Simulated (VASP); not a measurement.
# HfB2 in VASP: a series of runs

Runs on HfB2. Level: PBEsol. Tasks: relaxation of shape and atoms at fixed volume, single point.

Program: VASP 6.6.1. These are calculated values, not measurements. Logs are shortened: lines on timing, memory, paths and dates and some standing lists are left out, and cuts for length are marked.

## (1) The cell of the first run

Symmetry: P6/mmm, No. 191, hexagonal system. Conventional cell: a = 3.087 Å, b = 3.087 Å, c = 3.397 Å, α = 90.00°, β = 90.00°, γ = 120.00°. Within 3.3 Å of Hf (site symmetry 6/mmm) lie 12 B at 2.46 Å and 6 Hf at 3.09 Å. B (site symmetry -6m2) has 3 B at 1.78 Å within 2.4 Å.

## (2) Relaxation of shape and atoms at fixed volume, PBEsol (volume scaled by 0.960)

The input, INCAR:

```
ALGO = Normal
EDIFF = 1E-6
EDIFFG = -0.01
ENCUT = 600
GGA = PS
IBRION = 2
ISIF = 4
ISMEAR = 0
LASPH = T
LCHARG = F
LREAL = F
LWAVE = F
NELM = 100
NSW = 60
PREC = Accurate
SIGMA = 0.05
```

The input, KPOINTS:

```
k-points
0
Gamma
  12 12 10
```

The input, POSCAR:

```
HfB2
1.0
    3.0867637864      0.0000000000      0.0000000000
   -1.5433818932      2.6732158545      0.0000000000
    0.0000000000      0.0000000000      3.3968415908
Hf B
1 2
Direct
    0.0000000000      0.0000000000      0.0000000000
    0.3333333333      0.6666666667      0.5000000000
    0.6666666667      0.3333333333      0.5000000000
```

Potentials or basis: VASP PAW PBE potentials, release 64 (Hf_pv, B).

On the command line:

```bash
$ cat potpaw_PBE.64/Hf_pv/POTCAR potpaw_PBE.64/B/POTCAR > POTCAR
$ mpirun -np 1 vasp_std > vasp.out
```

OUTCAR:

```text
EDIFF = 1E-6
   EDIFFG = -0.01
   ENCUT = 600
   GGA = PS
   IBRION = 2
   ISIF = 4
   ISMEAR = 0
   LASPH = T
   LREAL = F
   NELM = 100
   NSW = 60
   PREC = Accurate

 ion  position               nearest neighbor table
   1  0.000  0.000  0.000-   2 2.46   3 2.46   2 2.46   3 2.46   2 2.46   2 2.46   3 2.46   3 2.46
                             3 2.46   3 2.46   2 2.46   2 2.46
   2  0.333  0.667  0.500-   3 1.78   3 1.78   3 1.78   1 2.46   1 2.46   1 2.46   1 2.46   1 2.46
                             1 2.46
   3  0.667  0.333  0.500-   2 1.78   2 1.78   2 1.78   1 2.46   1 2.46   1 2.46   1 2.46   1 2.46
                             1 2.46

  LATTYP: Found a hexagonal cell.
 ALAT       =     3.0867637864
 C/A-ratio  =     1.1004540113

  Lattice vectors:

 A1 = (   3.0867637864,   0.0000000000,   0.0000000000)
 A2 = (  -1.5433818932,   2.6732158545,   0.0000000000)
 A3 = (   0.0000000000,   0.0000000000,   3.3968415908)

Analysis of symmetry for initial positions (statically):
=====================================================================
 Subroutine PRICEL returns:
 Original cell was already a primitive cell.

 Routine SETGRP: Setting up the symmetry group for a
 hexagonal supercell.

 Subroutine GETGRP returns: Found 24 space group operations
 (whereof 24 operations were pure point group operations)
 out of a pool of 24 trial point group operations.

The static configuration has the point symmetry D_6h.

Analysis of symmetry for dynamics (positions and initial velocities):
=====================================================================
 Subroutine PRICEL returns:
 Original cell was already a primitive cell.

 Routine SETGRP: Setting up the symmetry group for a
 hexagonal supercell.

 Subroutine GETGRP returns: Found 24 space group operations
 (whereof 24 operations were pure point group operations)
 out of a pool of 24 trial point group operations.

The dynamic configuration has the point symmetry D_6h.

 Subroutine INISYM returns: Found 24 space group operations
 (whereof 24 operations are pure point group operations),
 and found     1 'primitive' translations

----------------------------------------------------------------------------------------

                                     Primitive cell

  volume of cell :      28.0293

  direct lattice vectors                    reciprocal lattice vectors
     3.086763786  0.000000000  0.000000000     0.323963889  0.187040638  0.000000000
    -1.543381893  2.673215854  0.000000000     0.000000000  0.374081277  0.000000000
     0.000000000  0.000000000  3.396841591     0.000000000  0.000000000  0.294391120

  length of vectors
[... 95 lines left out ...]
   NELECT =      16.0000    total number of electrons
   NUPDOWN=      -1.0000    fix difference up-down
   EMIN   =  10.00;   EMAX   =-10.00  energy-range for DOS
   EFERMI =   0.00;   METHOD = LEGACY
   ISMEAR =     0;   SIGMA  =   0.05  broadening in eV -4-tet -1-fermi 0-gaus
   EFERMI_NEDOS =   21; number of points for ismear=-14 and -15
   IALGO  =     38    algorithm
   IMIX   =      4    mixing-type and parameters
     AMIX     =   0.40;   BMIX     =  1.00
     AMIX_MAG =   1.60;   BMIX_MAG =  1.00
  volume/ion in A,a.u.               =       9.34        63.05
  Fermi-wavevector in a.u.,A,eV,Ry     =   1.358034  2.566312 25.092624  1.844256
  Thomas-Fermi vector in A             =   2.484902
   LORBIT       =      0    0 simple, 1 ext, 2 COOP (PROOUT), +10 PAW based schemes
   GGA     = PS    functional components
   LHFCALC =     F    Hartree Fock is set to
   AEXX    =    0.0000 exact exchange contribution
   IVDW    =     0    specifies the selected vdW correction
   LEPSILON=     F    determine dielectric tensor
   LRPA    =     F    only Hartree local field effects (RPA)
 conjugate gradient relaxation of ions
 non-spin polarized calculation
 Gauss-broadening in eV      SIGMA  =   0.05
  energy-cutoff  :      600.00
  volume of cell :       28.03
 maximum number of plane-waves:       952
 NGX is ok and might be reduce to    28
   NGX = 13   NGY = 13   NGZ = 13

 number of electron      16.0000001 magnetization

 Free energy of the ion-electron system (eV)
  ---------------------------------------------------
  ext. energy  EPLUGINS =         0.00000000
  ---------------------------------------------------
  free energy    TOTEN  =       -27.82757971 eV

  energy without entropy =      -27.82712471  energy(sigma->0) =      -27.82735221

 E-fermi :   8.1599     XC(G=0): -12.9576

 val. band max:        8.1582039785   @ k =   0.0833  -0.0000   0.3000
 cond. band min:       8.2266548858   @ k =   0.0833   0.0833   0.3000
 fundamental gap:      0.0684509073
 Fermi energy:         8.1598735197

 k-point     1 :       0.0000    0.0000    0.0000
  band No.  band energies     occupation
      1     -22.3675      2.00000
      2     -21.7941      2.00000
      3     -21.7941      2.00000
      4      -6.0326      2.00000
      5       4.8536      2.00000
      6       4.9510      2.00000
      7       4.9510      2.00000
      8       5.3592      2.00000
      9      12.3033      0.00000
     10      12.3033      0.00000
     11      13.0673      0.00000
     12      13.2211      0.00000
[... 331 lines left out ...]
 k-point    24 :       0.3333    0.0000    0.1000
  band No.  band energies     occupation
      1     -22.4966      2.00000
      2     -22.2756      2.00000
      3     -21.9518      2.00000
      4      -3.7001      2.00000
      5       0.9471      2.00000
      6       4.0377      2.00000
      7       4.5403      2.00000
      8       5.4350      2.00000
      9      10.4281      0.00000
     10      11.2244      0.00000
     11      11.7646      0.00000
     12      13.2381      0.00000

 [... further k-points ...]
[... 5 lines left out ...]
  --------------------------------------------------------------------------------------
  -------------------------------------------------------------------------------------
  Total        2.0438833      2.0438833      2.0209507      0.0000000      0.0000000     -0.0000000
  in kB      116.8298897    116.8298897    115.5190423      0.0000000      0.0000000     -0.0000000
  external PRESSURE =     116.3929405 kB  Pullay stress =       0.0000000 kB

 VOLUME and BASIS-vectors are now :
 -----------------------------------------------------------------------------
  energy-cutoff  :      600.00
  volume of cell :       28.03
      direct lattice vectors                 reciprocal lattice vectors
     3.086763786  0.000000000  0.000000000     0.323963889  0.187040638  0.000000000
    -1.543381893  2.673215854  0.000000000     0.000000000  0.374081277  0.000000000
     0.000000000  0.000000000  3.396841591     0.000000000  0.000000000  0.294391120

 POSITION                                       TOTAL-FORCE (eV/Angst)
 -----------------------------------------------------------------------------------
      0.00000      0.00000      0.00000        -0.000000      0.000000      0.000000
     -0.00000      1.78214      1.69842         0.000000      0.000000      0.000000
      1.54338      0.89107      1.69842        -0.000000      0.000000      0.000000
 -----------------------------------------------------------------------------------
    total drift:                               -0.000000      0.000000      0.000000

  FREE ENERGIE OF THE ION-ELECTRON SYSTEM (eV)
  ---------------------------------------------------
  free  energy   TOTEN  =       -27.8275797087 eV

  energy  without entropy=      -27.8271247096  energy(sigma->0) =      -27.82735221

 reached required accuracy - stopping structural energy minimisation
```

Run time: 20 s. Hardware: 1 thread of Intel Xeon 6975P-C (Granite Rapids), shared host; peak memory 0.19 GiB.

Results:

```
Free energy             : -27.8276 eV
Pressure after relaxing : 11.6 GPa
Band gap on the k mesh  : zero (band 8 reaches 8.86 eV, above the bottom of band 9 at 7.44 eV)
```

Stress tensor (GPa, compression positive):
```
11.68  0.00  0.00
 0.00 11.68  0.00
 0.00  0.00 11.55
```

Final structure:
```cif
data_structure
_symmetry_space_group_name_H-M 'P 1'
_symmetry_Int_Tables_number 1
_cell_length_a 3.0868
_cell_length_b 3.0868
_cell_length_c 3.3968
_cell_angle_alpha 90.000
_cell_angle_beta 90.000
_cell_angle_gamma 120.000
_cell_volume 28.03
loop_
_atom_site_label
_atom_site_type_symbol
_atom_site_fract_x
_atom_site_fract_y
_atom_site_fract_z
_atom_site_occupancy
Hf1 Hf 0.00000 0.00000 0.00000 1
B1 B 0.33333 0.66667 0.50000 1
B2 B 0.66667 0.33333 0.50000 1
```

Caveat: the relaxation stopped at its first step, so nothing moved; the PAW data sets were made with another functional, which shifts forces and pressure a little; spin-orbit coupling is left out, which moves the levels of the heavy elements.

## (3) Relaxation of shape and atoms at fixed volume, PBEsol (volume scaled by 0.980)

The input, INCAR:

```
ALGO = Normal
EDIFF = 1E-6
EDIFFG = -0.01
ENCUT = 600
GGA = PS
IBRION = 2
ISIF = 4
ISMEAR = 0
LASPH = True
LCHARG = False
LREAL = False
LWAVE = False
NELM = 60
NSW = 60
PREC = Accurate
SIGMA = 0.05
```

KPOINTS is that of step 2.

The input, POSCAR:

```
HfB2
1.0
    3.1065586100      0.0000000000      0.0000000000
   -1.5532793050      2.6903586747      0.0000000000
    0.0000000000      0.0000000000      3.4235590786
Hf B
1 2
Direct
    0.0000000000      0.0000000000      0.0000000000
    0.3333333333      0.6666666667      0.5000000000
    0.6666666667      0.3333333333      0.5000000000
```

Potentials or basis: VASP PAW PBE potentials, release 64 (Hf_pv, B).

On the command line:

```bash
$ cat potpaw_PBE.64/Hf_pv/POTCAR potpaw_PBE.64/B/POTCAR > POTCAR
$ mpirun -np 1 vasp_std > vasp.out
```

Run time: 20 s. Hardware: 1 thread of Intel Xeon 6975P-C (Granite Rapids), shared host; peak memory 0.19 GiB.

It converged, with:

* Free energy: -27.8589 eV
* Pressure after relaxing: 5.5 GPa
* Band gap on the k mesh: zero (band 8 reaches 8.66 eV, above the bottom of band 9 at 7.28 eV)

Stress tensor (GPa, compression positive):
```
5.55 0.00 0.00
0.00 5.55 0.00
0.00 0.00 5.39
```

Final structure:
```
Hf B
1.0
     3.10656    0.00000    0.00000
    -1.55328    2.69036    0.00000
     0.00000    0.00000    3.42356
Hf B
1 2
Direct
  0.00000 0.00000 0.00000
  0.33333 0.66667 0.50000
  0.66667 0.33333 0.50000
```

Levels at points of the mesh, in eV from the Fermi level:
| k point | band 6 | band 7 | band 8 | band 9 | band 10 | band 11 |
| --- | --- | --- | --- | --- | --- | --- |
| (0.00, 0.00, 0.00) | -3.15 | -3.15 | -2.83 | 4.04 | 4.04 | 4.78 |
| (0.50, 0.00, 0.00) | -4.37 | -3.61 | -3.16 | 2.10 | 2.68 | 5.74 |
| (0.00, 0.00, 0.50) | -1.34 | -1.34 | 0.10 | 0.10 | 0.86 | 0.86 |
| (0.50, 0.00, 0.50) | -5.27 | -5.00 | -2.72 | 4.08 | 4.28 | 6.38 |

Caveat: the relaxation stopped at its first step, so nothing moved; the PAW data sets were made with another functional, which shifts forces and pressure a little; spin-orbit coupling is left out, which moves the levels of the heavy elements.

[end of part 1 of 2]
